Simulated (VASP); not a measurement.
Input of a VASP 6.6.1 run:

INCAR

```
PREC     = Accurate       # precision mode
ENCUT    = 520            # plane-wave cutoff, eV
EDIFF    = 1E-6           # SCF threshold, eV
ISMEAR   = 0              # smearing method
SIGMA    = 0.01           # smearing width, eV
LREAL    = Auto         
LASPH    = True           # aspherical terms in the spheres
NELM     = 60             # most SCF steps
ALGO     = Normal         # electronic algorithm
ISIF     = 2              # what is computed and relaxed
LWAVE    = False          # write WAVECAR
LCHARG   = True           # write CHGCAR
GGA      = PE             # functional
LELF     = True           # ELF
LVHAR    = True         
NBANDS   = 86             # bands
NELECT   = 126.0
```

Contents of KPOINTS:

```
Automatic mesh
0
Gamma
  1 1 1
  0.25 0.25 0.25
```

Contents of POSCAR:

```
BeAl15N16
1.0
    6.2595139092      0.0000000618      0.0000000000
   -3.1297570081      5.4208980298      0.0000000000
    0.0000000000      0.0000000000     10.0348065900
Al Be N
15 1 16
Direct
    0.3317205969      0.1674532423      0.2530806110
    0.3368450037      0.1635657403      0.7462191759
    0.1658208343      0.3342508959      0.9996845755
    0.3335815137      0.6647603777      0.2527004210
    0.1653740154      0.8331862013      0.4997649718
    0.3377443013      0.6700802365      0.7477476451
    0.1652757954      0.8319021226      1.0002916940
    0.8355739857      0.1673820984      0.2541354017
    0.6704954604      0.3378433089      0.4995509734
    0.8304125090      0.1636256031      0.7464181361
    0.6655888605      0.3344357485      1.0004741254
    0.8337524301      0.6680118491      0.2517382399
    0.6694840859      0.8359825309      0.5005271585
    0.8343558808      0.6664419700      0.7505484645
    0.6659061194      0.8331870169      1.0008191947
    0.1679636840      0.3328612356      0.4772536606
    0.3288709450      0.1769904939      0.4467079325
    0.1687073574      0.3327012544      0.1908905824
    0.3305876786      0.1683250223      0.9403098264
    0.1700021534      0.3316199450      0.6997181821
    0.3271654739      0.6584949827      0.4456978793
    0.1701579391      0.8337654821      0.1925245797
    0.3314968353      0.6682340989      0.9403479261
    0.1692432107      0.8311641061      0.6910874591
    0.8476494717      0.1780817976      0.4457511451
    0.6681750584      0.3317247775      0.1933654448
    0.8321591400      0.1695863976      0.9403471299
    0.6701625810      0.3329338992      0.6911583186
    0.8337972907      0.6709134671      0.4409901398
    0.6687495221      0.8337513670      0.1917854822
    0.8317402005      0.6682250147      0.9418474972
    0.6701305094      0.8316943364      0.6914389761
```

Potentials or basis: VASP PAW PBE potentials, release 64 (Al, Be, N).

The run is started by

```console
$ cat potpaw_PBE.64/Al/POTCAR potpaw_PBE.64/Be/POTCAR potpaw_PBE.64/N/POTCAR > POTCAR
$ mpirun -np 1 vasp_std > vasp.out
```

What does it give for the largest force?

0.328 eV/Å.

Forces in eV/Å, atoms in the order of the input:
```
Al   0.207  0.027  0.026
Al   0.189 -0.065  0.030
Al  -0.116  0.018  0.013
Al   0.083 -0.053  0.072
Al  -0.072  0.135  0.051
Al   0.033 -0.051 -0.116
Al  -0.209  0.206  0.036
Al   0.174  0.045 -0.145
Al  -0.161  0.122  0.075
Al   0.137  0.044  0.092
Al  -0.052  0.072  0.048
Al   0.208 -0.113  0.005
Al  -0.136 -0.030 -0.054
Al   0.233 -0.071  0.012
Al  -0.048  0.183 -0.085
Be  -0.114  0.216  0.009
N    0.090 -0.206 -0.041
N   -0.229  0.068 -0.002
N    0.195 -0.114 -0.018
N   -0.223  0.104  0.009
N    0.308 -0.107 -0.031
N   -0.189  0.016 -0.015
N    0.250 -0.160  0.021
N   -0.230  0.087  0.040
N    0.131 -0.292  0.044
N   -0.227  0.077 -0.084
N    0.192 -0.192 -0.011
N   -0.216  0.082 -0.028
N    0.129 -0.119 -0.019
N   -0.238  0.077  0.105
N    0.141 -0.112 -0.006
N   -0.238  0.106 -0.035
```

Caveat: the k points lie up to 0.58 Å⁻¹ apart; the cell carries a net charge on a neutralising background, which shifts energy and pressure.

The PBE single point behind this (32 atoms in its input) needed 4.6 min of wall time on one MPI rank of Intel Xeon Platinum 8559C (Emerald Rapids). The host was shared, so the time is rough.
